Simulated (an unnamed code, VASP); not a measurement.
**Two plane-wave programs on C13O**

```xyz
14
Lattice="4.9327 0.0000 0.0000 0.0000 8.5223 0.0000 0.0000 0.0000 22.9416" Properties=species:S:1:pos:R:3 pbc="T T T"
C     0.0000    0.0000    4.0000
C     2.4663    0.0000    4.0000
C     1.2332    0.0000    4.7120
C     3.6995    0.0000    4.7120
C     1.2332    0.0000    6.1359
C     3.6995    0.0000    6.1359
C     0.0000    0.0000    6.8300
C     2.4663    0.0000    6.8300
C     0.0000    0.0000    8.3191
C     2.4663    0.0000    8.3191
C     1.2332    0.0000    8.9416
C     3.6995    0.0000    8.9416
C     0.6166    7.4313   10.7016
O     0.6166    9.6133   10.7016
```

Alike in both runs: task single point; functional PBE; k mesh 6 × 3 × 1; occupations gaussian, width 0.1 eV; no spin polarisation.

|  | VASP | unnamed code |
| --- | --- | --- |
| version | VASP 6.6.1 | unnamed code |
| potentials or method | VASP PAW PBE potentials, release 64 (C, O) | scalar-relativistic, plane waves, PAW |
| plane-wave cutoff (eV) | 520 | 420 |
| valence electrons in the cell | 58 | 58 |

```tsv
	VASP	unnamed code	unnamed code less VASP
gap on the k mesh at the Fermi level (eV)	none	none	-
rms of the force components (eV/Å)	1.682	1.685	+0.0028
```

Atom by atom the forces differ by 0.013 eV/Å (rms over components). A gap of «none» marks a metal or a gap that the smearing closes.

Time and hardware:

- unnamed code: 18 s of wall time on 1 thread of an AMD EPYC 9R45 (Zen 5), started by `dft run input.yaml --threads 1 --pin off --max-ram 3072MiB --backend cpu --events-out ev --progress --plain --runs-dir out`.

Each time is that of a single run on a shared host, so it is rough. A run may also have computed things that aren't shown. The unnamed code was a development build. These times show the scale of the cost.
